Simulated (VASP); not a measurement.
**Si: single point with PBE**

Si:

```
Si
1.0
     4.06260    0.00000    0.00003
    -2.03130    3.51832   -0.00003
     2.03132   -1.17278    3.09996
Si
2
Direct
  0.00256 0.99744 0.99233
  0.74744 0.25256 0.75767
```

```yaml
Program: VASP 6.6.1
Task: single point
Functional: PBE
Potentials_or_basis: VASP PAW PBE potentials, release 64 (Si)
Cutoff: 500 eV
k_mesh: 9 × 9 × 12
Occupations: gaussian, width 0.02 eV
Spin: no spin polarisation
Dipole_correction: no
Further_INCAR_settings: ALGO = Normal; EDIFF = 1e-06; NBANDS = 11
```

- Pressure: -5.9 GPa
- Largest force: 0.004 eV/Å
- Band gap on the k mesh: 0.28 eV (least direct gap 1.53 eV)

Forces on the atoms (eV/Å):
```
Si   0.000  0.000  0.004
Si   0.000  0.000 -0.004
```

Stress tensor (GPa, compression positive):
```
-8.84  0.00  0.00
 0.00 -8.84  0.00
 0.00  0.00  0.00
```

Levels at points of the mesh, in eV from the valence-band top:
```tsv
k point	band 1	band 2	band 3	band 4	band 5	band 6	band 7	band 8	band 9
(0.00, 0.00, 0.00)	-11.56	-0.40	-0.40	0.00	1.53	2.03	2.03	3.21	7.36
(0.00, 0.00, 0.50)	-9.13	-6.74	-1.69	-1.69	0.28	2.84	2.84	6.84	10.34
```

It took 90 s on 1 thread of AMD EPYC 7R43 64-Core Processor (Zen 3), on a shared host, peak memory 0.19 GiB.

Caveat: the stress differs along the axes, from -9 to 0 GPa. A k mesh can miss the band edges.
